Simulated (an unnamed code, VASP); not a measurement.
Hf3H4 in VASP and in the unnamed code

```xyz
7
Lattice="-1.6490 1.6490 7.0963 1.6490 -1.6490 7.0963 1.6490 1.6490 -7.0963" Properties=species:S:1:pos:R:3 pbc="T T T"
Hf    0.0000    0.0000    0.0000
Hf    0.0000    0.0000    4.5756
Hf    0.0000    0.0000    9.6169
H     0.0000    1.6490    1.1873
H     1.6490    0.0000    1.1873
H     1.6490    0.0000    5.9089
H     0.0000    1.6490    5.9089
```

Alike in both runs: functional PBE; k mesh 14 × 14 × 14; occupations gaussian, width 0.1 eV; no spin polarisation.

The unnamed code relaxed the structure, and its values are those at the end. VASP's run is a single point on that final structure, the one shown.

|  | VASP | unnamed code |
| --- | --- | --- |
| version | VASP 6.6.1 | unnamed code |
| potentials or method | VASP PAW PBE potentials, release 64 (Hf_pv, H) | scalar-relativistic, plane waves, PAW |
| plane-wave cutoff (eV) | 520 | 420 |
| valence electrons in the cell | 34 | 82 |

```tsv
	VASP	unnamed code	unnamed code less VASP
gap on the k mesh at the Fermi level (eV)	none	none	-
pressure (GPa)	-0.7	0.0	+0.72
rms of the force components (eV/Å)	0.003	0.001	-0.0018
```

A gap of «none» marks a metal or a gap that the smearing closes. VASP's potentials hold 34 valence electrons a cell and the unnamed code's 82, so a difference there can come from the potentials and not from the codes.

Spin-orbit coupling is off throughout.

Cost of the runs:

- unnamed code: 5.7 min of wall time on 1 thread of an Arm Neoverse V1, started by `dft run input.yaml --threads 1 --pin off --max-ram 2560MiB --backend cpu --events-out ev --progress --plain --runs-dir out`.

Each run was timed once on a host shared with other jobs, which can slow it. The unnamed code's time covers its whole relaxation, of 5 steps. The unnamed code was a development build.
